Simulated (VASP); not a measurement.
Runs of VASP 6.6.1 on BN. The cell holds a slab with vacuum, 2 atoms: a = 2.604 Å, b = 2.604 Å, c = 15.000 Å, α = 90.00°, β = 90.00°, γ = 120.00°. 

```tsv
task	level	cell	k mesh	cutoff (eV)	grid for exact exchange (PRECFOCK)	screening parameter	gap on the mesh (eV)
single point	HSE06	as given	6 × 6 × 1	520	Normal	0.2079 1/Å	(a)
relaxation of the atoms	PBEsol	atoms relaxed	9 × 9 × 1	520	-	-	4.34
single point	PBEsol	as given	9 × 9 × 1	520	-	-	4.34
single point	r2SCAN	as given	6 × 6 × 1	580	-	-	5.09
```

Alike in all rows: potentials or basis VASP PAW PBE potentials, release 64 (B, N); no spin polarisation; smearing fermi-dirac 0.05 eV.

Problem. Estimate the missing entries.

Solution. (a) 5.72.

Caveats: some runs use coarse meshes; the relaxation stopped at its first step, so nothing moved (some runs).

A k mesh can miss the band edges.

Run times: 4 timed runs behind this (inputs of 2 atoms) took 17 s to 1.9 min of wall time each, on one MPI rank of AMD EPYC 7R43 (Zen 3). The hosts were shared, so the times are rough.
